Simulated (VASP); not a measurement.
Wanted: the native input for a VASP 6.6.1 run.

- Task: single point
- Functional: PBEsol
- Potentials or basis: VASP PAW PBE potentials, release 64 (Mg, Se)
- Cutoff: 600 eV
- k mesh: 2 × 2 × 2
- Occupations: gaussian, width 0.01 eV
- Spin: no spin polarisation
- Dipole correction: no
- Further INCAR settings: ALGO = Normal; EDIFF = 1e-06; NBANDS = 11

The structure of MgSe lies in POSCAR:

```
MgSe
1.0
    0.0000000000      2.9735414855      2.9735414855
    2.9735414855      0.0000000000      2.9735414855
    2.9735414855      2.9735414855      0.0000000000
Mg Se
1 1
Direct
    0.0000000000      0.0000000000      0.0000000000
    0.2500000000      0.2500000000      0.2500000000
```

These files were run (other wordings do the same):

INCAR

```
ALGO = Normal
EDIFF = 1E-6
ENCUT = 600
GGA = PS
GGA_COMPAT = F
ISIF = 2
ISMEAR = 0
LASPH = T
LCHARG = F
LREAL = F
LWAVE = F
NBANDS = 11
NELM = 120
PREC = Accurate
SIGMA = 0.01
```

KPOINTS

```
k-points
0
Gamma
  2 2 2
```

Potentials or basis: VASP PAW PBE potentials, release 64 (Mg, Se).

The run is started by

```bash
$ cat potpaw_PBE.64/Mg/POTCAR potpaw_PBE.64/Se/POTCAR > POTCAR
$ mpirun -np 1 vasp_std > vasp.out
```

It gave:

- Pressure: 3.0 GPa
- Band gap on the k mesh: 2.39 eV, direct

Caveat: the k points lie up to 0.91 Å⁻¹ apart; the PAW data sets were made with another functional, which shifts forces and pressure a little.

Run time: 3.9 s on 1 thread of Intel(R) Xeon(R) 6975P-C (Granite Rapids), on a shared host, peak memory 0.19 GiB.
